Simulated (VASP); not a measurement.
# In3SbAs2 (Imm2) in VASP: further runs, part 2 of 2

VASP 6.6.1.

**3. Single point, PBE (33.70 Å³/atom)**

This run uses another cell than the first one, of 33.70 Å³/atom.

The input, INCAR:

```
PREC = Accurate
ENCUT = 520
EDIFF = 1E-6
ISMEAR = -1
SIGMA = 0.02
LREAL = False
LASPH = True
NELM = 100
ALGO = Normal
ISIF = 2
LWAVE = False
LCHARG = True
GGA = PE
LELF = True
LVHAR = True
NBANDS = 36
```

The input, KPOINTS:

```
regular mesh
0
Gamma
  6 6 6
```

The input, POSCAR:

```
In3SbAs2
1.0
   -2.2860076042      6.8548618255      3.2255416861
    2.2860076042     -6.8548618255      3.2255416861
    2.2860076042      6.8548618255     -3.2255416861
As In Sb
2 3 1
Direct
    0.3326410519      0.0007660252      0.3318750267
    0.6688909985      0.0007660252      0.6681249733
    0.5647435378      0.7394902188      0.8252533191
    0.9142368997      0.7394902188      0.1747466809
    0.2714415012      0.7714415012      0.5000000000
   -0.0019539892     -0.0019539892      0.0000000000
```

Potentials or basis: VASP PAW PBE potentials, release 64 (As, In_d, Sb).

The run is started by

```sh
cat potpaw_PBE.64/As/POTCAR potpaw_PBE.64/In_d/POTCAR potpaw_PBE.64/Sb/POTCAR > POTCAR
mpirun -np 1 vasp_std > vasp.out
```

OUTCAR:

```text
PREC = Accurate
   ENCUT = 520
   EDIFF = 1E-6
   ISMEAR = -1
   LREAL = False
   LASPH = True
   NELM = 100
   ISIF = 2
   GGA = PE

 ion  position               nearest neighbor table
   1  0.333  0.001  0.332-   4 2.74   5 2.74   3 2.76   3 2.76
   2  0.669  0.001  0.668-   3 2.74   5 2.74   4 2.76   4 2.76
   3  0.565  0.739  0.825-   2 2.74   1 2.76   1 2.76   6 2.92
   4  0.914  0.739  0.175-   1 2.74   2 2.76   2 2.76   6 2.92
   5  0.271  0.771  0.500-   2 2.74   1 2.74   6 2.89   6 2.89
   6  0.998  0.998  0.000-   5 2.89   5 2.89   4 2.92   3 2.92

  LATTYP: Found a body centered orthorhombic cell.
 ALAT       =     4.5720152084
 B/A-ratio  =     1.4109934193
 C/A-ratio  =     2.9986172456

  Lattice vectors:

 A1 = (   2.2860076042,  -6.8548618255,  -3.2255416861)
 A2 = (  -2.2860076042,  -6.8548618255,   3.2255416861)
 A3 = (  -2.2860076042,   6.8548618255,  -3.2255416861)

Analysis of symmetry for initial positions (statically):
=====================================================================
 Subroutine PRICEL returns:
 Original cell was already a primitive cell.

 Routine SETGRP: Setting up the symmetry group for a
 body centered orthorhombic supercell.

 Subroutine GETGRP returns: Found  4 space group operations
 (whereof  4 operations were pure point group operations)
 out of a pool of  8 trial point group operations.

The static configuration has the point symmetry C_2v.

Analysis of symmetry for dynamics (positions and initial velocities):
=====================================================================
 Subroutine PRICEL returns:
 Original cell was already a primitive cell.

 Routine SETGRP: Setting up the symmetry group for a
 body centered orthorhombic supercell.

 Subroutine GETGRP returns: Found  4 space group operations
 (whereof  4 operations were pure point group operations)
 out of a pool of  8 trial point group operations.

The dynamic configuration has the point symmetry C_2v.

 Subroutine INISYM returns: Found  4 space group operations
[... 127 lines left out ...]
  Fermi-wavevector in a.u.,A,eV,Ry     =   1.054289  1.992318 15.123224  1.111526
  Thomas-Fermi vector in A             =   2.189444
   LORBIT       =      0    0 simple, 1 ext, 2 COOP (PROOUT), +10 PAW based schemes
   GGA     = PE    functional components
   LHFCALC =     F    Hartree Fock is set to
   AEXX    =    0.0000 exact exchange contribution
   IVDW    =     0    specifies the selected vdW correction
   LEPSILON=     F    determine dielectric tensor
   LRPA    =     F    only Hartree local field effects (RPA)
 non-spin polarized calculation
  energy-cutoff  :      520.00
  volume of cell :      202.18
 maximum number of plane-waves:      5488
   NGX = 29   NGY = 29   NGZ = 29

 number of electron      53.9999993 magnetization

 Free energy of the ion-electron system (eV)
  ---------------------------------------------------
  ext. energy  EPLUGINS =         0.00000000
  ---------------------------------------------------
  free energy    TOTEN  =       -22.23006264 eV

  energy without entropy =      -22.22970760  energy(sigma->0) =      -22.22988512

 E-fermi :   3.6279     XC(G=0):  -8.4172

 val. band max:        3.6031872192   @ k =   0.1667  -0.1667   0.1667
 cond. band min:       3.6298875031   @ k =   0.0000   0.0000   0.0000
 fundamental gap:      0.0267002839
 Fermi energy:         3.6279279140

 k-point     1 :       0.0000    0.0000    0.0000
  band No.  band energies     occupation
      1     -10.8202      2.00000
      2     -10.7927      2.00000
      3     -10.7466      2.00000
      4     -10.7405      2.00000
      5     -10.7309      2.00000
      6     -10.7116      2.00000
[... 925 lines left out ...]
     35       8.0954      0.00000
     36       8.6697      0.00000

 [... further k-points ...]

------------------------ aborting loop because EDIFF is reached ----------------------------------------

  FORCE on cell =-STRESS in cart. coord.  units (eV):
  Direction    XX          YY          ZZ          XY          YZ          ZX
  --------------------------------------------------------------------------------------
  -------------------------------------------------------------------------------------
  Total       -2.7857831     -2.8313199     -2.8076105      0.0000000      0.0000000      0.0000000
  in kB      -22.0759219    -22.4367784    -22.2488933      0.0000000      0.0000000      0.0000000
  external PRESSURE =     -22.2538646 kB  Pullay stress =       0.0000000 kB

 VOLUME and BASIS-vectors are now :
 -----------------------------------------------------------------------------
  energy-cutoff  :      520.00
  volume of cell :      202.18
      direct lattice vectors                 reciprocal lattice vectors
    -2.286007604  6.854861825  3.225541686     0.000000000  0.072940930  0.155012723
     2.286007604 -6.854861825  3.225541686     0.218721932  0.000000000  0.155012723
     2.286007604  6.854861825 -3.225541686     0.218721932  0.072940930  0.000000000

 POSITION                                       TOTAL-FORCE (eV/Angst)
 -----------------------------------------------------------------------------------
      0.00000      4.54991      0.00494        -0.000000     -0.002998     -0.021592
      0.00000      9.15981      0.00494         0.000000      0.002998     -0.021592
      2.28601      4.45913      1.54497        -0.000000      0.005950      0.020855
     -0.00000      2.39573      4.77051         0.000000     -0.005950      0.020855
      2.28601      0.00000      1.75109        -0.000000      0.000000     -0.037076
      0.00000      0.00000      6.43848         0.000000     -0.000000      0.038549
 -----------------------------------------------------------------------------------
    total drift:                               -0.000000     -0.000001      0.000524

  FREE ENERGIE OF THE ION-ELECTRON SYSTEM (eV)
  ---------------------------------------------------
  free  energy   TOTEN  =       -22.2300626392 eV

  energy  without entropy=      -22.2297076013  energy(sigma->0) =      -22.22988512
```

OSZICAR:

```text
N       E                     dE             d eps       ncg     rms          rms(c)
DAV:   1     0.468268817583E+03    0.46827E+03   -0.23506E+04  3312   0.155E+03
DAV:   2     0.312129137769E+02   -0.43706E+03   -0.42597E+03  3340   0.392E+02
DAV:   3    -0.200631955472E+02   -0.51276E+02   -0.50412E+02  4040   0.153E+02
DAV:   4    -0.226926565372E+02   -0.26295E+01   -0.26191E+01  3924   0.359E+01
DAV:   5    -0.228068120038E+02   -0.11416E+00   -0.11413E+00  4976   0.731E+00    0.651E+00
DAV:   6    -0.222471873343E+02    0.55962E+00   -0.10841E+00  4496   0.104E+01    0.364E+00
DAV:   7    -0.222275046278E+02    0.19683E-01   -0.50484E-01  4956   0.334E+00    0.109E+00
DAV:   8    -0.222271967136E+02    0.30791E-03   -0.47303E-02  4612   0.190E+00    0.431E-01
DAV:   9    -0.222289231386E+02   -0.17264E-02   -0.80921E-03  4532   0.697E-01    0.194E-01
DAV:  10    -0.222297903113E+02   -0.86717E-03   -0.12398E-03  3832   0.194E-01    0.899E-02
DAV:  11    -0.222300490800E+02   -0.25877E-03   -0.31274E-04  4436   0.910E-02    0.173E-02
DAV:  12    -0.222300564639E+02   -0.73839E-05   -0.41343E-05  4616   0.539E-02    0.101E-02
DAV:  13    -0.222300616567E+02   -0.51928E-05   -0.13183E-05  3232   0.191E-02    0.391E-03
DAV:  14    -0.222300626392E+02   -0.98252E-06   -0.49629E-07  2840   0.572E-03
   1 F= -.22230063E+02 E0= -.22229885E+02  d E =-.355038E-03
```

Run time: 7.8 min. Hardware: 1 thread of Intel Xeon Platinum 8259CL at 2.50GHz (Skylake/Cascade Lake), shared host; peak memory 0.69 GiB.

What came out:

```yaml
Free_energy: -22.2301 eV
Pressure: -2.2 GPa
Largest_force: 0.039 eV/Å
Band_gap_on_the_k_mesh: 0.03 eV (least direct gap 0.10 eV)
```

Forces on the atoms (eV/Å):
```
As   0.000 -0.003 -0.022
As   0.000  0.003 -0.022
In   0.000  0.006  0.021
In   0.000 -0.006  0.021
In   0.000  0.000 -0.037
Sb   0.000  0.000  0.039
```

Levels at points of the mesh, in eV from the valence-band top:
| k point | band 25 | band 26 | band 27 | band 28 | band 29 | band 30 |
| --- | --- | --- | --- | --- | --- | --- |
| (0.00, 0.00, 0.00) | -0.96 | -0.08 | -0.08 | 0.03 | 1.72 | 2.28 |
| (0.50, 0.00, 0.00) | -1.25 | -0.86 | -0.56 | 0.45 | 1.73 | 2.02 |
| (0.00, 0.50, 0.00) | -1.69 | -0.87 | -0.87 | 0.48 | 2.70 | 2.71 |
| (0.50, 0.50, 0.00) | -1.95 | -1.58 | -1.34 | 1.58 | 1.69 | 2.52 |
| (0.50, 0.50, 0.50) | -1.45 | -0.69 | -0.14 | 1.32 | 1.39 | 1.65 |

Caveat: spin-orbit coupling is left out, which moves the levels of the heavy elements.

**4. Single point, r2SCAN (32.47 Å³/atom)**

This run uses another cell than the first one, of 32.47 Å³/atom.

The input, POSCAR:

```
In3SbAs2
1.0
   -2.2571606086      6.7708407526      3.1872916067
    2.2571606086     -6.7708407526      3.1872916067
    2.2571606086      6.7708407526     -3.1872916067
As In Sb
2 3 1
Direct
    0.3324506013      0.0007186254      0.3317319759
    0.6689866495      0.0007186254      0.6682680241
    0.5645207638      0.7392722332      0.8252485307
    0.9140237025      0.7392722332      0.1747514693
    0.2720702195      0.7720702195      0.5000000000
   -0.0020519367     -0.0020519367      0.0000000000
```

The input, INCAR.step1:

```
PREC = Accurate
ENCUT = 520
ISMEAR = -1
SIGMA = 0.02
LREAL = F
LASPH = T
NELM = 100
NBANDS = 36
GGA = PE
ALGO = Normal
EDIFF = 1E-4
LWAVE = T
LCHARG = F
```

The input, INCAR.step2:

```
PREC = Accurate
ENCUT = 520
EDIFF = 1E-7
ISMEAR = -1
SIGMA = 0.02
LREAL = F
LASPH = T
NELM = 100
ALGO = Normal
ISIF = 2
LWAVE = F
LCHARG = F
METAGGA = R2SCAN
LMIXTAU = T
NBANDS = 36
ISTART = 1
```

KPOINTS is that of step 3.

The run is started by

```sh
cat potpaw_PBE.64/As/POTCAR potpaw_PBE.64/In_d/POTCAR potpaw_PBE.64/Sb/POTCAR > POTCAR
cp INCAR.step1 INCAR
mpirun -np 1 vasp_std > vasp.out
cp INCAR.step2 INCAR
mpirun -np 1 vasp_std > vasp.out
```

Wall time 29 min (1 thread of Intel Xeon Platinum 8488C (Sapphire Rapids), shared host); peak memory 0.74 GiB.

The run converged. Its results:

```yaml
Free_energy: -124.7042 eV
Pressure: -2.7 GPa
Largest_force: 0.043 eV/Å
Band_gap_on_the_k_mesh: 0.03 eV (least direct gap 0.12 eV)
```

Forces on the atoms (eV/Å):
```
As   0.000 -0.003 -0.024
As   0.000  0.003 -0.024
In   0.000 -0.001  0.020
In   0.000  0.001  0.020
In   0.000  0.000 -0.034
Sb   0.000  0.000  0.043
```

Levels at points of the mesh, in eV from the valence-band top:
| k point | band 23 | band 24 | band 25 | band 26 | band 27 | band 28 | band 29 | band 30 | band 31 | band 32 |
| --- | --- | --- | --- | --- | --- | --- | --- | --- | --- | --- |
| (0.00, 0.00, 0.00) | -1.85 | -1.43 | -0.40 | -0.10 | -0.09 | 0.03 | 2.01 | 2.62 | 3.78 | 3.78 |
| (0.50, 0.00, 0.00) | -1.52 | -1.38 | -1.37 | -0.95 | -0.61 | 0.80 | 2.08 | 2.43 | 3.23 | 3.57 |
| (0.00, 0.50, 0.00) | -2.84 | -2.02 | -1.85 | -0.97 | -0.96 | 0.84 | 3.11 | 3.15 | 3.98 | 4.33 |
| (0.50, 0.50, 0.00) | -2.52 | -2.15 | -2.13 | -1.73 | -1.46 | 1.77 | 1.94 | 2.95 | 3.10 | 3.40 |
| (0.50, 0.50, 0.50) | -2.17 | -1.64 | -1.58 | -0.76 | -0.14 | 1.56 | 1.78 | 1.90 | 2.46 | 3.91 |

Caveat: the PAW data sets were made with another functional, which shifts forces and pressure a little; spin-orbit coupling is left out, which moves the levels of the heavy elements.

**5. Overview**

```csv
level,cell,gap on the mesh (eV),pressure (GPa),largest force (eV/Å)
PBE,"a = 7.838 Å, angles 146.4, 59.9, 131.9°, 6 atoms",0.03,-1.2,0.02
PBE,"a = 7.913 Å, angles 146.4, 59.9, 131.9°, 6 atoms",0.03,-2.2,0.04
r2SCAN,"a = 7.817 Å, angles 146.4, 60.0, 131.9°, 6 atoms",0.03,-2.7,0.04
```

Alike in all rows: task single point; potentials or basis VASP PAW PBE potentials, release 64 (As, In_d, Sb); no spin polarisation; k mesh 6 × 6 × 6; cutoff (eV) 520; smearing fermi-dirac 0.02 eV.

Caveats: spin-orbit coupling is left out, which moves the levels of the heavy elements; the PAW data sets were made with another functional, which shifts forces and pressure a little (at least some runs).

Absolute energies hang on the potentials; compare differences alone.
